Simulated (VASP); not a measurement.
# SiSn2Ge3 (P6/mmm) in VASP: further runs

SiSn2Ge3 is run at these levels: PBE; tasks: single point, relaxation of cell and atoms.

Program: VASP 6.6.1. These are calculated values, not measurements. Logs are shortened: lines on timing, memory, paths and dates and some standing lists are left out, and cuts for length are marked.

### Step 1. The cell of the first run

Symmetry: P6/mmm, No. 191, hexagonal system. The conventional cell has a = 5.491 Å, b = 5.491 Å, c = 5.446 Å, α = 90.00°, β = 90.00°, γ = 120.00°. Si (site symmetry 6/mmm) has 6 Sn at 3.17 Å and 12 Ge at 3.87 Å within 4.2 Å. Within 4.1 Å of Sn (site symmetry -6m2) lie 6 Ge at 3.15 Å and 3 Sn at 3.17 Å and 3 Si at 3.17 Å. Ge (site symmetry mmm) has 4 Ge at 2.75 Å and 4 Sn at 3.15 Å within 3.6 Å.

The cell was generated, and may not be a known phase.

### Step 2. Single point, PBE

File INCAR:

```
SYSTEM = SiSn2Ge3
  PREC = Accurate
  ENCUT = 520
  EDIFF = 1E-6
  ISMEAR = 0
  SIGMA = 0.1
  LREAL = .FALSE.
  LASPH = .TRUE.
  NELM = 80
  ALGO = Normal
  ISIF = 2
  LWAVE = .FALSE.
  LCHARG = .FALSE.
  GGA = PE
  NBANDS = 46
```

File KPOINTS:

```
Automatic mesh
0
G
  6 6 4
  0 0 0
```

File POSCAR:

```
SiSn2Ge3
1.0
    5.4906271716      0.0000000000      0.0000000000
   -2.7453135858      4.7550226133      0.0000000000
    0.0000000000      0.0000000000      5.4463858789
Si Sn Ge
1 2 3
Direct
    0.0000000000      0.0000000000      0.0000000000
    0.6666666667      0.3333333333      0.0000000000
    0.3333333333      0.6666666667      0.0000000000
    0.0000000000      0.5000000000      0.5000000000
    0.5000000000      0.0000000000      0.5000000000
    0.5000000000      0.5000000000      0.5000000000
```

Potentials or basis: VASP PAW PBE potentials, release 64 (Si, Sn_d, Ge_d).

Command:

```
$ cat potpaw_PBE.64/Si/POTCAR potpaw_PBE.64/Sn_d/POTCAR potpaw_PBE.64/Ge_d/POTCAR > POTCAR
$ mpirun -np 1 vasp_std > vasp.out
```

OUTCAR:

```text
SYSTEM = SiSn2Ge3
   PREC = Accurate
   ENCUT = 520
   EDIFF = 1E-6
   ISMEAR = 0
   LREAL = .FALSE.
   LASPH = .TRUE.
   NELM = 80
   ISIF = 2
   GGA = PE

 ion  position               nearest neighbor table
   1  0.000  0.000  0.000-   2 3.17   3 3.17   3 3.17   2 3.17   2 3.17   3 3.17
   2  0.667  0.333  0.000-   5 3.15   5 3.15   4 3.15   4 3.15   6 3.15   6 3.15   3 3.17   1 3.17
                             3 3.17   1 3.17   1 3.17   3 3.17
   3  0.333  0.667  0.000-   5 3.15   5 3.15   4 3.15   4 3.15   6 3.15   6 3.15   2 3.17   1 3.17
                             2 3.17   1 3.17   1 3.17   2 3.17
   4  0.000  0.500  0.500-   5 2.75   5 2.75   6 2.75   6 2.75   2 3.15   3 3.15   2 3.15   3 3.15

   5  0.500  0.000  0.500-   4 2.75   6 2.75   6 2.75   4 2.75   2 3.15   3 3.15   2 3.15   3 3.15

   6  0.500  0.500  0.500-   5 2.75   5 2.75   4 2.75   4 2.75   2 3.15   3 3.15   2 3.15   3 3.15

  LATTYP: Found a hexagonal cell.
 ALAT       =     5.4906271716
 C/A-ratio  =     0.9919423972

  Lattice vectors:

 A1 = (   5.4906271716,   0.0000000000,   0.0000000000)
 A2 = (  -2.7453135858,   4.7550226133,   0.0000000000)
 A3 = (   0.0000000000,   0.0000000000,   5.4463858789)

Analysis of symmetry for initial positions (statically):
=====================================================================
 Subroutine PRICEL returns:
 Original cell was already a primitive cell.

 Routine SETGRP: Setting up the symmetry group for a
 hexagonal supercell.

 Subroutine GETGRP returns: Found 24 space group operations
 (whereof 24 operations were pure point group operations)
 out of a pool of 24 trial point group operations.

The static configuration has the point symmetry D_6h.

Analysis of symmetry for dynamics (positions and initial velocities):
=====================================================================
 Subroutine PRICEL returns:
 Original cell was already a primitive cell.

 Routine SETGRP: Setting up the symmetry group for a
 hexagonal supercell.

 Subroutine GETGRP returns: Found 24 space group operations
 (whereof 24 operations were pure point group operations)
 out of a pool of 24 trial point group operations.

The dynamic configuration has the point symmetry D_6h.

 Subroutine INISYM returns: Found 24 space group operations
 (whereof 24 operations are pure point group operations),
 and found     1 'primitive' translations

----------------------------------------------------------------------------------------

                                     Primitive cell

  volume of cell :     142.1945

  direct lattice vectors                    reciprocal lattice vectors
     5.490627172  0.000000000  0.000000000     0.182128556  0.105151971  0.000000000
    -2.745313586  4.755022613  0.000000000     0.000000000  0.210303942  0.000000000
     0.000000000  0.000000000  5.446385879     0.000000000  0.000000000  0.183607997

  length of vectors
     5.490627172  5.490627172  5.446385879     0.210303942  0.210303942  0.183607997

  position of ions in fractional coordinates (direct lattice)
     0.000000000  0.000000000  0.000000000
     0.666666667  0.333333333  0.000000000
     0.333333333  0.666666667  0.000000000
     0.000000000  0.500000000  0.500000000
     0.500000000  0.000000000  0.500000000
     0.500000000  0.500000000  0.500000000

  ion indices of the primitive-cell ions
   primitive index   ion index
                 1           1
                 2           2
                 3           3
                 4           4
                 5           5
                 6           6

----------------------------------------------------------------------------------------

 KPOINTS: Automatic mesh

Automatic generation of k-mesh.
 Grid dimensions read from file:
 generate k-points for:    6    6    4

 Generating k-lattice:

  Cartesian coordinates                     Fractional coordinates (reciprocal lattice)
     0.030354759  0.017525329  0.000000000     0.166666667  0.000000000  0.000000000
     0.000000000  0.035050657  0.000000000     0.000000000  0.166666667  0.000000000
     0.000000000  0.000000000  0.045901999     0.000000000  0.000000000  0.250000000

  Length of vectors
     0.035050657  0.035050657  0.045901999

  Shift w.r.t. Gamma in fractional coordinates (k-lattice)
     0.000000000  0.000000000  0.000000000

 Subroutine IBZKPT returns following result:
 ===========================================

 Found     21 irreducible k-points:

 Following reciprocal coordinates:
            Coordinates               Weight
  0.000000  0.000000  0.000000      1.000000
  0.166667 -0.000000  0.000000      6.000000
  0.333333  0.000000  0.000000      6.000000
  0.500000  0.000000  0.000000      3.000000
  0.166667  0.166667  0.000000      6.000000
  0.333333  0.166667  0.000000     12.000000
[... 13 lines left out ...]
  0.333333  0.166667  0.500000     12.000000
  0.333333  0.333333  0.500000      2.000000
   k-points           NKPTS =     21   k-points in BZ     NKDIM =     21   number of bands    NBANDS=     46
   number of dos      NEDOS =    301   number of ions     NIONS =      6
   total plane-waves  NPLWV =  74088
   dimension x,y,z NGX =    42 NGY =   42 NGZ =   42
   dimension x,y,z NGXF=    84 NGYF=   84 NGZF=   84
   ions per type =               1   2   3
   NGX,Y,Z   is equivalent  to a cutoff of  12.72, 12.72, 12.82 a.u.
   NGXF,Y,Z  is equivalent  to a cutoff of  25.43, 25.43, 25.64 a.u.
 SYSTEM =  SiSn2Ge3
   PREC   = accura    normal or accurate (medium, high low for compatibility)
   ISTART =      0    job   : 0-new  1-cont  2-samecut
   ICHARG =      2    charge: 1-file 2-atom 10-const
   ISPIN  =      1    spin polarized calculation?
   LNONCOLLINEAR =      F non collinear calculations
   LSORBIT =      F    spin-orbit coupling
   LASPH  =      T    aspherical Exc in radial PAW
   ENCUT  =  520.0 eV  38.22 Ry    6.18 a.u.  10.21 10.21 10.13*2*pi/ulx,y,z
   NELM   =     80;   NELMIN=  2; NELMDL= -5     # of ELM steps
   EDIFF  = 0.1E-05   stopping-criterion for ELM
   LREAL  =      F    real-space projection
   EDIFFG = 0.1E-04   stopping-criterion for IOM
   NSW    =      0    number of steps for IOM
   IBRION =     -1    ionic relax: 0-MD 1-quasi-New 2-CG
   NFREE  =      0    steps in history (QN), initial steepest desc. (CG)
   ISIF   =      2    stress and relaxation
   ISYM   =      2    0-nonsym 1-usesym 2-fastsym
   POTIM  = 0.5000    time-step for ionic-motion
   TEBEG  =    0.0;   TEEND  =   0.0 temperature during run
   PSTRESS=    0.0 pullay stress
   NELECT =      74.0000    total number of electrons
   NUPDOWN=      -1.0000    fix difference up-down
   EMIN   =  10.00;   EMAX   =-10.00  energy-range for DOS
   EFERMI =   0.00;   METHOD = LEGACY
   ISMEAR =     0;   SIGMA  =   0.10  broadening in eV -4-tet -1-fermi 0-gaus
   EFERMI_NEDOS =   21; number of points for ismear=-14 and -15
   IALGO  =     38    algorithm
   IMIX   =      4    mixing-type and parameters
     AMIX     =   0.40;   BMIX     =  1.00
     AMIX_MAG =   1.60;   BMIX_MAG =  1.00
  volume/ion in A,a.u.               =      23.70       159.93
  Fermi-wavevector in a.u.,A,eV,Ry     =   1.316814  2.488418 23.592489  1.733999
  Thomas-Fermi vector in A             =   2.446899
   LORBIT       =      0    0 simple, 1 ext, 2 COOP (PROOUT), +10 PAW based schemes
   GGA     = PE    functional components
   LHFCALC =     F    Hartree Fock is set to
   AEXX    =    0.0000 exact exchange contribution
   IVDW    =     0    specifies the selected vdW correction
   LEPSILON=     F    determine dielectric tensor
   LRPA    =     F    only Hartree local field effects (RPA)
 non-spin polarized calculation
 Gauss-broadening in eV      SIGMA  =   0.10
  energy-cutoff  :      520.00
  volume of cell :      142.19
 maximum number of plane-waves:      3856
 NGX is ok and might be reduce to    42

 number of electron      74.0000049 magnetization

 Free energy of the ion-electron system (eV)
  ---------------------------------------------------
  ext. energy  EPLUGINS =         0.00000000
  ---------------------------------------------------
  free energy    TOTEN  =       -23.61573818 eV

  energy without entropy =      -23.60094234  energy(sigma->0) =      -23.60834026

 E-fermi :   6.4381     XC(G=0): -10.2147

 val. band max:        6.4247261452   @ k =   0.3333   0.1667   0.2500
 cond. band min:       6.5196856021   @ k =   0.1667   0.1667   0.2500
 fundamental gap:      0.0949594569
 Fermi energy:         6.4381159302

 k-point     1 :       0.0000    0.0000    0.0000
  band No.  band energies     occupation
      1     -18.4984      2.00000
      2     -18.4529      2.00000
      3     -18.4529      2.00000
      4     -18.4409      2.00000
      5     -18.3903      2.00000
      6     -18.3903      2.00000
[... 38 lines left out ...]
     45      11.0422      0.00000
     46      11.0422      0.00000

 k-point     2 :       0.1667   -0.0000    0.0000
  band No.  band energies     occupation
      1     -18.4889      2.00000
      2     -18.4493      2.00000
      3     -18.4404      2.00000
      4     -18.4362      2.00000
      5     -18.3901      2.00000
      6     -18.3871      2.00000
[... 38 lines left out ...]
     45      11.4715      0.00000
     46      11.6862      0.00000

 k-point     3 :       0.3333    0.0000    0.0000
  band No.  band energies     occupation
      1     -18.4725      2.00000
      2     -18.4310      2.00000
      3     -18.4248      2.00000
      4     -18.4075      2.00000
      5     -18.3887      2.00000
      6     -18.3783      2.00000
[... 871 lines left out ...]
     45      10.1673      0.00000
     46      10.3106      0.00000

 k-point    21 :       0.3333    0.3333    0.5000
  band No.  band energies     occupation
      1     -18.4276      2.00000
      2     -18.4276      2.00000
      3     -18.4121      2.00000
      4     -18.4035      2.00000
      5     -18.4035      2.00000
      6     -18.3743      2.00000
[... 38 lines left out ...]
     45      10.2882      0.00000
     46      10.7161      0.00000

------------------------ aborting loop because EDIFF is reached ----------------------------------------

  FORCE on cell =-STRESS in cart. coord.  units (eV):
  Direction    XX          YY          ZZ          XY          YZ          ZX
  --------------------------------------------------------------------------------------
  -------------------------------------------------------------------------------------
  Total       -0.0294552     -0.0294552     -0.0500147     -0.0000000      0.0000000      0.0000000
  in kB       -0.3318863     -0.3318863     -0.5635402     -0.0000000      0.0000000      0.0000000
  external PRESSURE =      -0.4091043 kB  Pullay stress =       0.0000000 kB

 VOLUME and BASIS-vectors are now :
 -----------------------------------------------------------------------------
  energy-cutoff  :      520.00
  volume of cell :      142.19
      direct lattice vectors                 reciprocal lattice vectors
     5.490627172  0.000000000  0.000000000     0.182128556  0.105151971  0.000000000
    -2.745313586  4.755022613  0.000000000     0.000000000  0.210303942  0.000000000
     0.000000000  0.000000000  5.446385879     0.000000000  0.000000000  0.183607997

 POSITION                                       TOTAL-FORCE (eV/Angst)
 -----------------------------------------------------------------------------------
      0.00000      0.00000      0.00000        -0.000000      0.000000     -0.000000
      2.74531      1.58501      0.00000         0.000000      0.000000      0.000000
     -0.00000      3.17002      0.00000         0.000000     -0.000000     -0.000000
     -1.37266      2.37751      2.72319        -0.000000      0.000000     -0.000000
      2.74531      0.00000      2.72319        -0.000000      0.000000     -0.000000
      1.37266      2.37751      2.72319        -0.000000      0.000000     -0.000000
 -----------------------------------------------------------------------------------
    total drift:                               -0.000000      0.000000      0.000000

  FREE ENERGIE OF THE ION-ELECTRON SYSTEM (eV)
  ---------------------------------------------------
  free  energy   TOTEN  =       -23.6157381765 eV

  energy  without entropy=      -23.6009423412  energy(sigma->0) =      -23.60834026
```

Run time: 96 s. Hardware: 1 thread of Intel Xeon 6975P-C (Granite Rapids), shared host; peak memory 0.32 GiB.

What came out:

```
Free energy            : -23.6157 eV
Pressure               : 0.0 GPa
Band gap on the k mesh : zero (bands 37 and 38 overlap by 3.07 eV)
```

Levels at points of the mesh, in eV from the Fermi level:
```tsv
k point	band 33	band 34	band 35	band 36	band 37	band 38	band 39	band 40	band 41	band 42
(0.00, 0.00, 0.00)	-3.26	-3.26	-2.34	-0.96	-0.96	-0.28	-0.28	0.55	0.78	0.78
(0.50, 0.00, 0.00)	-3.04	-2.74	-2.62	0.09	0.20	0.38	0.68	0.75	1.03	2.14
(0.00, 0.00, 0.50)	-2.99	-2.99	-2.24	-2.24	-2.09	-2.09	-0.66	0.17	1.17	4.28
(0.50, 0.00, 0.50)	-3.78	0.10	0.51	0.69	0.98	1.30	1.37	1.42	1.48	1.73
```

Caveat: spin-orbit coupling is left out, which moves the levels of the heavy elements.

### Step 3. Relaxation of cell and atoms, PBE

This run uses another cell than the first one, of 21.53 Å³/atom.

File INCAR:

```
SYSTEM = SiSn2Ge3
PREC = Accurate
ENCUT = 600
EDIFF = 1E-6
ISMEAR = 0
SIGMA = 0.1
LREAL = .FALSE.
LASPH = .TRUE.
NELM = 60
ALGO = Normal
ISIF = 3
LWAVE = .FALSE.
LCHARG = .FALSE.
GGA = PE
IBRION = 2
NSW = 90
EDIFFG = -0.04
```

File KPOINTS:

```
Automatic mesh
0
G
  3 3 6
  0 0 0
```

File POSCAR:

```
SiSn2Ge3
1.0
    6.5537738900      0.0000000000      0.0000000000
   -3.2768869400      5.6757346800      0.0000000000
    0.0000000000      0.0000000000      3.4733470200
Si Sn Ge
1 2 3
Direct
    0.0000000000      0.0000000000      0.0000000000
    0.6666666700      0.3333333300      0.0000000000
    0.3333333300      0.6666666700      0.0000000000
    0.0000000000      0.5000000000      0.5000000000
    0.5000000000      0.0000000000      0.5000000000
    0.5000000000      0.5000000000      0.5000000000
```

Potentials or basis: VASP PAW PBE potentials, release 64 (Si, Sn_d, Ge_d).

Command:

```
$ cat potpaw_PBE.64/Si/POTCAR potpaw_PBE.64/Sn_d/POTCAR potpaw_PBE.64/Ge_d/POTCAR > POTCAR
$ mpirun -np 1 vasp_std > vasp.out
```

Run time: 11 min. Hardware: 1 thread of Intel Xeon 6975P-C (Granite Rapids), shared host; peak memory 0.33 GiB.

Results (log left out):

```
Free energy                           : -23.6374 eV
Relaxed volume                        : 23.46 Å³/atom
Relaxed cell                          : a = 5.588 Å, b = 5.588 Å, c = 5.205 Å, α = 90.00°, β = 90.00°, γ = 120.00°
Space group after relaxing (to 0.1 Å) : P6/mmm (No. 191)
Energy gained by relaxing             : 652.5 meV/atom
Ionic steps                           : 19
Pressure after relaxing               : 0.0 GPa
Band gap on the k mesh                : zero (bands 37 and 38 overlap by 2.24 eV)
```

The path:
| step | energy change (eV) | largest force (eV/Å) | pressure (GPa) | volume (Å³) |
| --- | --- | --- | --- | --- |
| 1 | 0.0000 | 0.0000 | 19.80 | 129.20 |
| 2 | -1.8047 | 0.0000 | -4.21 | 185.12 |
| 3 | -2.0285 | 0.0000 | -0.18 | 165.68 |
| 4 | -2.0341 | 0.0000 | -1.02 | 168.82 |
| 5 | -2.1780 | 0.0000 | -1.14 | 166.60 |
| 6 | -2.2477 | 0.0000 | -0.93 | 164.34 |
| 7 | -2.4933 | 0.0000 | -0.45 | 159.31 |
| 8 | -3.4029 | 0.0000 | -0.46 | 147.44 |
| 9 | -1.7087 | 0.0000 | 16.48 | 118.30 |
| 10 | -3.7053 | 0.0000 | 0.98 | 141.22 |
| 11 | -3.4320 | 0.0000 | 7.16 | 127.84 |
| 12 | -3.8473 | 0.0000 | 1.98 | 137.17 |
| 13 | -3.8033 | 0.0000 | 4.03 | 132.57 |
| 14 | -3.8633 | 0.0000 | 2.81 | 134.95 |
| 15 | -3.5992 | 0.0000 | -2.10 | 146.20 |
| 16 | -3.8934 | 0.0000 | 1.24 | 137.73 |
| 17 | -3.8936 | 0.0000 | 1.45 | 137.47 |
| 18 | -3.9040 | 0.0000 | -0.93 | 143.26 |
| 19 | -3.9151 | 0.0000 | -0.01 | 140.76 |

Final structure:
```
CELL_PARAMETERS angstrom
5.58805 0.00000 0.00000
-2.79403 4.83939 0.00000
0.00000 0.00000 5.20497
ATOMIC_POSITIONS crystal
Si 0.00000 0.00000 0.00000
Sn 0.66667 0.33333 0.00000
Sn 0.33333 0.66667 0.00000
Ge 0.00000 0.50000 0.50000
Ge 0.50000 0.00000 0.50000
Ge 0.50000 0.50000 0.50000
```

Levels at points of the mesh, in eV from the Fermi level:
| k point | band 34 | band 35 | band 36 | band 37 | band 38 | band 39 | band 40 | band 41 |
| --- | --- | --- | --- | --- | --- | --- | --- | --- |
| (0.00, 0.00, 0.00) | -3.15 | -1.60 | -0.36 | -0.36 | 0.32 | 0.32 | 0.70 | 0.96 |
| (0.00, 0.00, 0.50) | -2.93 | -1.91 | -1.91 | -1.89 | -1.89 | -0.28 | 1.37 | 1.90 |

Caveat: the k points lie up to 0.43 Å⁻¹ apart in the final cell, too coarse for converged energies and pressures of a metal; a cell axis changed by over 15 % at a fixed basis, so the end point is rough; spin-orbit coupling is left out, which moves the levels of the heavy elements.

[end of part 1 of 2]

The gap in the log of VASP goes by the Fermi energy; the results here count the filled bands.